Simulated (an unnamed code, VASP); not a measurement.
# CrN3: VASP beside the unnamed code

Contents of POSCAR:

```
CrN3
1.0
    2.4032390000      4.1625300000      0.0000000000
   -2.4032390000      4.1625300000      0.0000000000
    0.0000000000     -2.7750200000      4.2458810000
Cr N
2 6
Direct
    0.0000000000      0.0000000000      0.0000000000
    0.5000000000      0.5000000000      0.5000000000
    0.8653000000      0.6347000000      0.7500000000
    0.2500000000      0.8653000000      0.7500000000
    0.6347000000      0.2500000000      0.7500000000
    0.1347000000      0.3653000000      0.2500000000
    0.7500000000      0.1347000000      0.2500000000
    0.3653000000      0.7500000000      0.2500000000
```

File INCAR.step1:

```
PREC     = Accurate       # precision mode
ENCUT    = 660            # plane-wave cutoff, eV
ISMEAR   = 0              # smearing method
SIGMA    = 0.025          # smearing width, eV
LREAL    = False          # projectors in reciprocal space
LASPH    = True           # aspherical terms in the spheres
NELM     = 200            # most SCF steps
ISPIN    = 2              # spin polarisation
MAGMOM   = 0.2 0.2 0.2 0.2 0.2 0.2 0.2 0.2 # initial moments
LMAXMIX  = 4              # l up to which the mixer works
NBANDS   = 41             # bands
GGA      = PE             # functional
ALGO     = Normal         # electronic algorithm
EDIFF    = 1E-5           # SCF threshold, eV
LWAVE    = True           # write WAVECAR
LCHARG   = False          # write CHGCAR
GGA_COMPAT= False
```

The input INCAR.step2:

```
PREC     = Accurate       # precision mode
ENCUT    = 660            # plane-wave cutoff, eV
EDIFF    = 1E-6           # SCF threshold, eV
ISMEAR   = 0              # smearing method
SIGMA    = 0.025          # smearing width, eV
LREAL    = False          # projectors in reciprocal space
LASPH    = True           # aspherical terms in the spheres
NELM     = 200            # most SCF steps
ALGO     = Normal         # electronic algorithm
ISIF     = 2              # what is computed and relaxed
LWAVE    = False          # write WAVECAR
LCHARG   = False          # write CHGCAR
ISPIN    = 2              # spin polarisation
MAGMOM   = 0.2 0.2 0.2 0.2 0.2 0.2 0.2 0.2 # initial moments
LORBIT   = 11             # projections on sites
LMAXMIX  = 4              # l up to which the mixer works
METAGGA  = R2SCAN         # meta-GGA
LMIXTAU  = True         
NBANDS   = 41             # bands
ISTART   = 1            
GGA_COMPAT= False
```

File KPOINTS:

```
regular mesh
0
Gamma
  5 5 5
```

Input for the unnamed code:

```yaml
crystal:
  lattice:
    - [2.403239, 4.16253, 0.0]
    - [-2.403239, 4.16253, 0.0]
    - [0.0, -2.77502, 4.245881]
  atoms:
    - { symbol: Cr, position: [0.0, 0.0, 0.0], spin: 0.2 }
    - { symbol: Cr, position: [0.5, 0.5, 0.5], spin: 0.2 }
    - { symbol: "N", position: [0.8653, 0.6347, 0.75], spin: 0.2 }
    - { symbol: "N", position: [0.25, 0.8653, 0.75], spin: 0.2 }
    - { symbol: "N", position: [0.6347, 0.25, 0.75], spin: 0.2 }
    - { symbol: "N", position: [0.1347, 0.3653, 0.25], spin: 0.2 }
    - { symbol: "N", position: [0.75, 0.1347, 0.25], spin: 0.2 }
    - { symbol: "N", position: [0.3653, 0.75, 0.25], spin: 0.2 }
kpoints:
  mp_grid: { grid: [5, 5, 5], shift: [0, 0, 0] }
magnetization:
  spin_polarized: true
scf:
  occupations: { method: gaussian, width: 0.025 }
hamiltonian:
  pseudopotentials: { kind: paw }
  xc: r2scan
basis:
  ecutwfc: 500
output:
  forces: true
  stress: true
  eigenvalues: true
```

Alike in both runs: task single point; functional r2SCAN; k mesh 5 × 5 × 5; occupations gaussian, width 0.025 eV; collinear spin.

|  | VASP | unnamed code |
| --- | --- | --- |
| version | VASP 6.6.1 | unnamed code |
| potentials or method | VASP PAW PBE potentials, release 64 (Cr_pv, N), cutoff 660 eV | PAW plane waves |
| valence electrons in the cell | 54 | 58 |

VASP gave:

```
pressure (GPa)                                                : 18.0
traceless stress, the component that is largest in VASP (GPa) : 2.73
rms of the force components (eV/Å)                            : 0.001
net moment per atom (μB)                                      : 0.75
size of the moment on the site where the two differ most (μB) : 1.49
```

Q: Which values does the unnamed code return?

A: Pressure (GPa): 17.0; traceless stress, the component that is largest in VASP (GPa): 2.71; rms of the force components (eV/Å): 0.022; net moment per atom (μB): 0.75; size of the moment on the site where the two differ most (μB): 1.12.

VASP's potentials were made for PBE, not for r2SCAN. Site moments also hang on the region over which each program counts them. Atom by atom the forces differ by 0.021 eV/Å (rms over components). With one functional, cell and mesh, what is left measures potentials, basis and numerics. VASP's potentials hold 54 valence electrons a cell and the unnamed code's 58, so a difference there can come from the potentials and not from the codes. The unnamed code's warnings: seeded moment not kept, stability check not made.

Run times:

|  | VASP | unnamed code |
| --- | --- | --- |
| wall time | not given | 47 s |
| run on | 1 core | 1 thread |
| processor | Intel Xeon 8259CL | Arm Neoverse V1 |
| launch command | `mpirun -np 1 vasp_std > vasp.out` | `dft run input.yaml --threads 1 --pin off --max-ram 2560MiB --backend cpu --events-out ev --progress --plain --runs-dir out` |

Each time is that of a single run on a host shared with other jobs, which can slow it. A time includes anything else that the run computed. The unnamed code was a development build.
